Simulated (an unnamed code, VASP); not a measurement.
# Fe in VASP and in the unnamed code

```xyz
2
Lattice="0.0000 2.4017 2.4017 2.4017 0.0000 2.4017 2.4017 2.4017 0.0000" Properties=species:S:1:pos:R:3 pbc="T T T"
Fe    2.4017    2.4017    2.4017
Fe    3.6026    3.6026    3.6026
```

Alike in both runs: functional PBEsol; k mesh 6 × 6 × 6; occupations gaussian, width 0.1 eV; no spin polarisation.

The unnamed code relaxed the structure, and its values are those at the end. VASP's run is a single point on that final structure, the one shown.

|  | VASP | unnamed code |
| --- | --- | --- |
| version | VASP 6.6.1 | unnamed code |
| potentials or method | VASP PAW PBE potentials, release 64 (Fe_sv) | scalar-relativistic, plane waves, PAW |
| plane-wave cutoff (eV) | 690 | 420 |
| valence electrons in the cell | 32 | 32 |

The unnamed code gave:

* gap on the k mesh at the Fermi level (eV): none
* pressure (GPa): 0.1

Question: Which values does VASP return?

Answer: gap on the k mesh at the Fermi level (eV): none; pressure (GPa): -1.1.

VASP's potentials were made for PBE, not for PBEsol. A gap of «none» marks a metal or a gap that the smearing closes.

The k mesh is coarse, so the values compare programs but aren't converged.
